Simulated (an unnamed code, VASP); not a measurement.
KBr: VASP beside the unnamed code

```
K Br
1.0
     0.00000    3.54928    3.35173
     3.35173    0.00000    3.35173
     3.35173    3.54928    0.00000
K Br
1 1
Direct
  0.00000 0.00000 0.00000
  0.50000 0.50000 0.50000
```

Alike in both runs: task single point; functional PBE; k mesh 6 × 6 × 6; occupations gaussian, width 0.02 eV; no spin polarisation.

|  | VASP | unnamed code |
| --- | --- | --- |
| version | VASP 6.6.1 | unnamed code |
| potentials or method | VASP PAW PBE potentials, release 64 (K_sv, Br) | scalar-relativistic, plane waves, PAW |
| plane-wave cutoff (eV) | 500 | 420 |
| valence electrons in the cell | 16 | 16 |

```csv
,VASP,unnamed code,unnamed code less VASP
gap on the k mesh at the Fermi level (eV),4.17,4.17,+0.001
least direct gap on the mesh (eV),4.17,4.17,+0.001
pressure (GPa),-0.5,-0.6,-0.02
"traceless stress, the component that is largest in VASP (GPa)",-0.62,-0.61,+0.011
```

The functional is the same, so the differences come from potentials, cutoffs and numerics.
